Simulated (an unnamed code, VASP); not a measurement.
LiCl: VASP beside the unnamed code

```
Li Cl
1.0
     4.07089    0.01766   -0.00589
    -2.02015    3.51343   -0.01405
    -0.00954   -0.03179    6.62931
Li Cl
2 2
Cartesian
  2.0597 1.1434 5.7987
  -0.0845 2.3147 2.4828
  2.0816 1.2219 3.2976
  0.0185 2.2948 6.6116
```

Change from the starting cell: all atoms moved at random, cell strained at random.

Alike in both runs: task single point; functional PBE; k mesh 9 × 9 × 4; occupations gaussian, width 0.02 eV; no spin polarisation.

|  | VASP | unnamed code |
| --- | --- | --- |
| version | VASP 6.6.1 | unnamed code |
| potentials or method | VASP PAW PBE potentials, release 64 (Li_sv, Cl) | scalar-relativistic, plane waves, PAW |
| plane-wave cutoff (eV) | 520 | 420 |
| valence electrons in the cell | 20 | 20 |

VASP gave:

- gap on the k mesh at the Fermi level (eV): 5.53
- least direct gap on the mesh (eV): 5.53
- rms of the force components (eV/Å): 0.090

Question: Which values does the unnamed code return?

Answer: gap on the k mesh at the Fermi level (eV): 5.53; least direct gap on the mesh (eV): 5.53; rms of the force components (eV/Å): 0.089.

Atom by atom the forces differ by 0.000 eV/Å (rms over components).

Noted on VASP's run: the cutoff is under 1.25 times that of the potentials, so the pressure is a little rough.

How long it took:

- unnamed code: 29 s of wall time on 1 thread (processor not recorded), started by `dft run input.yaml --threads 1 --pin off --max-ram 1331MiB --backend cpu --events-out ev --progress --plain --runs-dir out`.

Each run was timed once on a host shared with other jobs, which can slow it. A time includes anything else that the run computed. The unnamed code was a development build. These times show the scale of the cost.
